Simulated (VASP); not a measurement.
# Sc2Al (Cmmm) in VASP: single point with PBE

Aim: the single point of Sc2Al with PBE.

Program: VASP 6.6.1. These are calculated values, not measurements. Logs are shortened: lines on timing, memory, paths and dates and some standing lists are left out, and cuts for length are marked.

## Step 1: The cell of the first run

Symmetry: Cmmm, No. 65, orthorhombic system. The conventional cell has a = 3.823 Å, b = 5.423 Å, c = 6.221 Å, α = 90.00°, β = 90.00°, γ = 90.00°. Sc (site symmetry mm2) has 4 Al at 2.26 to 2.97 Å and 1 Sc at 2.42 Å within 3.0 Å. Al (site symmetry mmm) has 8 Sc at 2.26 to 2.97 Å within 3.0 Å.

## Step 2: Single point, PBE

Contents of INCAR:

```
SYSTEM = Sc2Al
PREC     = Accurate       ! precision mode
ENCUT    = 520            ! plane-wave cutoff, eV
EDIFF    = 1E-7           ! SCF threshold, eV
ISMEAR   = 0              ! smearing method
SIGMA    = 0.1            ! smearing width, eV
LREAL    = .False.        ! projectors in reciprocal space
LASPH    = .True.         ! aspherical terms in the spheres
NELM     = 60             ! most SCF steps
ALGO     = Normal         ! electronic algorithm
ISIF     = 2              ! what is computed and relaxed
LWAVE    = .False.        ! write WAVECAR
LCHARG   = .True.         ! write CHGCAR
GGA      = PE             ! functional
LELF     = .True.         ! ELF
LVHAR    = .True.       
NBANDS   = 20             ! bands
```

Contents of KPOINTS:

```
Automatic mesh
0
Gamma
  6 6 4
  0 0 0
```

Contents of POSCAR:

```
Sc2Al
1.0
    1.9117025500     -2.7115626900      0.0000000000
    1.9117025500      2.7115626900      0.0000000000
    0.0000000000      0.0000000000      6.2205115800
Sc Al
2 1
Direct
    0.5000000000      0.5000000000      0.6945590200
    0.5000000000      0.5000000000      0.3054409800
    0.0000000000      0.0000000000      0.5000000000
```

Potentials or basis: VASP PAW PBE potentials, release 64 (Sc_sv, Al).

Launch:

```
> cat potpaw_PBE.64/Sc_sv/POTCAR potpaw_PBE.64/Al/POTCAR > POTCAR
> mpirun -np 1 vasp_std > vasp.out
```

OUTCAR:

```text
SYSTEM = Sc2Al
   PREC = Accurate
   ENCUT = 520
   EDIFF = 1E-7
   ISMEAR = 0
   LREAL = .False.
   LASPH = .True.
   NELM = 60
   ISIF = 2
   GGA = PE

 ion  position               nearest neighbor table
   1  0.500  0.500  0.695-   3 2.26   3 2.26   2 2.42   3 2.97   3 2.97
   2  0.500  0.500  0.305-   3 2.26   3 2.26   1 2.42   3 2.97   3 2.97
   3  0.000  0.000  0.500-   1 2.26   2 2.26   1 2.26   2 2.26   1 2.97   2 2.97   1 2.97   2 2.97

  LATTYP: Found a base centered orthorhombic cell.
 ALAT       =     3.8234051000
 B/A-ratio  =     1.4184019841
 C/A-ratio  =     1.6269559247

  Lattice vectors:

 A1 = (   1.9117025500,  -2.7115626900,   0.0000000000)
 A2 = (   1.9117025500,   2.7115626900,   0.0000000000)
 A3 = (   0.0000000000,   0.0000000000,   6.2205115800)

Analysis of symmetry for initial positions (statically):
=====================================================================
 Subroutine PRICEL returns:
 Original cell was already a primitive cell.

 Routine SETGRP: Setting up the symmetry group for a
 base centered orthorhombic supercell.

 Subroutine GETGRP returns: Found  8 space group operations
 (whereof  8 operations were pure point group operations)
 out of a pool of  8 trial point group operations.

The static configuration has the point symmetry D_2h.

Analysis of symmetry for dynamics (positions and initial velocities):
=====================================================================
 Subroutine PRICEL returns:
 Original cell was already a primitive cell.

 Routine SETGRP: Setting up the symmetry group for a
 base centered orthorhombic supercell.

 Subroutine GETGRP returns: Found  8 space group operations
 (whereof  8 operations were pure point group operations)
 out of a pool of  8 trial point group operations.

The dynamic configuration has the point symmetry D_2h.

 Subroutine INISYM returns: Found  8 space group operations
 (whereof  8 operations are pure point group operations),
 and found     1 'primitive' translations

----------------------------------------------------------------------------------------

                                     Primitive cell

  volume of cell :      64.4905

  direct lattice vectors                    reciprocal lattice vectors
     1.911702550 -2.711562690  0.000000000     0.261546965 -0.184395515  0.000000000
     1.911702550  2.711562690  0.000000000     0.261546965  0.184395515  0.000000000
[... 81 lines left out ...]
   ISPIN  =      1    spin polarized calculation?
   LNONCOLLINEAR =      F non collinear calculations
   LSORBIT =      F    spin-orbit coupling
   LASPH  =      T    aspherical Exc in radial PAW
   ENCUT  =  520.0 eV  38.22 Ry    6.18 a.u.   6.17  6.17 11.57*2*pi/ulx,y,z
   NELM   =     60;   NELMIN=  2; NELMDL= -5     # of ELM steps
   EDIFF  = 0.1E-06   stopping-criterion for ELM
   LREAL  =      F    real-space projection
   EDIFFG = 0.1E-05   stopping-criterion for IOM
   NSW    =      0    number of steps for IOM
   IBRION =     -1    ionic relax: 0-MD 1-quasi-New 2-CG
   NFREE  =      0    steps in history (QN), initial steepest desc. (CG)
   ISIF   =      2    stress and relaxation
   ISYM   =      2    0-nonsym 1-usesym 2-fastsym
   POTIM  = 0.5000    time-step for ionic-motion
   TEBEG  =    0.0;   TEEND  =   0.0 temperature during run
   PSTRESS=    0.0 pullay stress
   NELECT =      25.0000    total number of electrons
   NUPDOWN=      -1.0000    fix difference up-down
   EMIN   =  10.00;   EMAX   =-10.00  energy-range for DOS
   EFERMI =   0.00;   METHOD = LEGACY
   ISMEAR =     0;   SIGMA  =   0.10  broadening in eV -4-tet -1-fermi 0-gaus
   EFERMI_NEDOS =   21; number of points for ismear=-14 and -15
   IALGO  =     38    algorithm
   IMIX   =      4    mixing-type and parameters
     AMIX     =   0.40;   BMIX     =  1.00
     AMIX_MAG =   1.60;   BMIX_MAG =  1.00
  volume/ion in A,a.u.               =      21.50       145.07
  Fermi-wavevector in a.u.,A,eV,Ry     =   1.193684  2.255736 19.386699  1.424882
  Thomas-Fermi vector in A             =   2.329693
   LORBIT       =      0    0 simple, 1 ext, 2 COOP (PROOUT), +10 PAW based schemes
   GGA     = PE    functional components
   LHFCALC =     F    Hartree Fock is set to
   AEXX    =    0.0000 exact exchange contribution
   IVDW    =     0    specifies the selected vdW correction
   LEPSILON=     F    determine dielectric tensor
   LRPA    =     F    only Hartree local field effects (RPA)
 non-spin polarized calculation
 Gauss-broadening in eV      SIGMA  =   0.10
  energy-cutoff  :      520.00
  volume of cell :       64.49
 maximum number of plane-waves:      1753
 NGX is ok and might be reduce to    28
   NGX = 13   NGY = 13   NGZ = 23

 number of electron      25.0000004 magnetization

 Free energy of the ion-electron system (eV)
  ---------------------------------------------------
  ext. energy  EPLUGINS =         0.00000000
  ---------------------------------------------------
  free energy    TOTEN  =       -11.12266857 eV

  energy without entropy =      -11.09734507  energy(sigma->0) =      -11.11000682

 E-fermi :   4.5309     XC(G=0):  -9.5628

 val. band max:        4.5301434554   @ k =   0.0000   0.0000   0.5000
 cond. band min:       4.5452955904   @ k =   0.5000   0.1667   0.2500
 fundamental gap:      0.0151521350
 Fermi energy:         4.5309283625

 k-point     1 :       0.0000    0.0000    0.0000
  band No.  band energies     occupation
      1     -44.4835      2.00000
      2     -44.2024      2.00000
      3     -23.9113      2.00000
      4     -23.1482      2.00000
      5     -22.9908      2.00000
      6     -22.9329      2.00000
[... 541 lines left out ...]
     19       8.2334      0.00000
     20       8.8339      0.00000

 [... further k-points ...]
[... 5 lines left out ...]
  --------------------------------------------------------------------------------------
  -------------------------------------------------------------------------------------
  Total       28.1761983     -2.2630586     15.0475343      0.0000000      0.0000000      0.0000000
  in kB      699.9981774    -56.2225218    373.8349126      0.0000000      0.0000000      0.0000000
  external PRESSURE =     339.2035227 kB  Pullay stress =       0.0000000 kB

 VOLUME and BASIS-vectors are now :
 -----------------------------------------------------------------------------
  energy-cutoff  :      520.00
  volume of cell :       64.49
      direct lattice vectors                 reciprocal lattice vectors
     1.911702550 -2.711562690  0.000000000     0.261546965 -0.184395515  0.000000000
     1.911702550  2.711562690  0.000000000     0.261546965  0.184395515  0.000000000
     0.000000000  0.000000000  6.220511580     0.000000000  0.000000000  0.160758482

 POSITION                                       TOTAL-FORCE (eV/Angst)
 -----------------------------------------------------------------------------------
      1.91170      0.00000      4.32051        -0.000000      0.000000      6.990923
      1.91170      0.00000      1.90000        -0.000000      0.000000     -6.990923
      0.00000      0.00000      3.11026         0.000000      0.000000      0.000000
 -----------------------------------------------------------------------------------
    total drift:                                0.000000      0.000000      0.000000

  FREE ENERGIE OF THE ION-ELECTRON SYSTEM (eV)
  ---------------------------------------------------
  free  energy   TOTEN  =       -11.1226685715 eV

  energy  without entropy=      -11.0973450653  energy(sigma->0) =      -11.11000682
```

It took 54 s on 1 thread of AMD EPYC 7R43 (Zen 3), shared host; peak memory 0.16 GiB.

What came out:

```
Free energy   : -11.1227 eV
Pressure      : 33.9 GPa
Largest force : 6.991 eV/Å
```

Forces in eV/Å, atoms in the order of the input:
```
Sc   0.000  0.000  6.991
Sc   0.000  0.000 -6.991
Al   0.000  0.000  0.000
```

Stress tensor (GPa, compression positive):
```
70.00  0.00  0.00
 0.00 -5.62  0.00
 0.00  0.00 37.38
```

Caveat: forces of over 1 eV/Å act on the atoms, so gaps and moduli don't describe the material at rest.
